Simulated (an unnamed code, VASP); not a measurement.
Two plane-wave programs on SnS2

```
CELL_PARAMETERS angstrom
3.65643 0.00000 0.00000
-1.82821 3.16656 0.00000
0.00000 0.00000 24.06000
ATOMIC_POSITIONS crystal
S 0.33333 0.66667 0.31625
S 0.66667 0.33333 0.43970
Sn 0.00000 0.00000 0.37800
```

Alike in both runs: task single point; functional PBE; dispersion D3(BJ); k mesh 12 × 12 × 1; occupations gaussian, width 0.04 eV; no spin polarisation.

|  | VASP | unnamed code |
| --- | --- | --- |
| version | VASP 6.6.1 | unnamed code |
| potentials or method | VASP PAW PBE potentials, release 64 (S, Sn_d), cutoff 400 eV | scalar-relativistic, plane waves, PAW |
| valence electrons in the cell | 26 | 26 |

VASP gave:

| Item | Value |
| --- | --- |
| gap on the k mesh at the Fermi level (eV) | 1.58 |
| least direct gap on the mesh (eV) | 1.84 |
| rms of the force components (eV/Å) | 0.008 |

Estimate the unnamed code's values.

gap on the k mesh at the Fermi level (eV): 1.58; least direct gap on the mesh (eV): 1.84; rms of the force components (eV/Å): 0.010.

Cost of the runs:

- unnamed code: 2.5 s of wall time on 2 threads of an AMD EPYC 9R45 (Zen 5), started by `dft run input.yaml --threads 2 --pin off --max-ram 5120MiB --backend cpu --events-out ev --progress --plain --runs-dir out`.

Each time is that of a single run on a host shared with other jobs, which can slow it. A run may also have computed things that aren't shown. The unnamed code was a development build. These times show the scale of the cost.
